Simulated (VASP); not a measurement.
Input of a VASP 6.6.1 run:

Contents of INCAR:

```
  PREC = Accurate
  ENCUT = 1000
  EDIFF = 1E-6
  ISMEAR = 0
  SIGMA = 0.05
  LREAL = False
  LASPH = True
  NELM = 120
  ALGO = Normal
  ISIF = 2
  LWAVE = False
  LCHARG = False
  LDIPOL = True
  IDIPOL = 3
  DIPOL = 0.5 0.5 0.662
  GGA = PE
  IVDW = 12
  NBANDS = 12
  GGA_COMPAT = False
  NELMDL = -8
```

File KPOINTS:

```
regular mesh
0
Gamma
  3 2 1
```

File POSCAR:

```
N
1.0
    6.4600897544      0.0000000000      0.0000000000
    0.0000000000      6.7788694381      0.0000000000
    0.0000000000      0.0000000000     24.0167812915
N
2
Direct
   -0.0003706934      0.9998861005      0.6390191009
   -0.0006670688      0.9985702352      0.6848447481
```

Potentials or basis: VASP PAW PBE potentials, release 64 (N_h).

The run is started by

```bash
$ cat potpaw_PBE.64/N_h/POTCAR > POTCAR
$ mpirun -np 1 vasp_std > vasp.out
```

Question: What does it give for the dispersion energy per atom?

Answer: -0.007 eV.

Question: Predict the largest force.

Answer: 0.291 eV/Å.

Question: Estimate the gap between the frontier levels.

Answer: 8.25 eV.

Forces in eV/Å, atoms in the order of the input:
```
N    0.001  0.002 -0.291
N   -0.001 -0.002  0.291
```

Caveat: the k points lie up to 0.46 Å⁻¹ apart.

The PBE+D3(BJ) single point behind this (2 atoms in its input) took 5.2 min of wall time on one MPI rank of Intel Xeon Platinum 8559C (Emerald Rapids). The host was shared, so the time is rough.
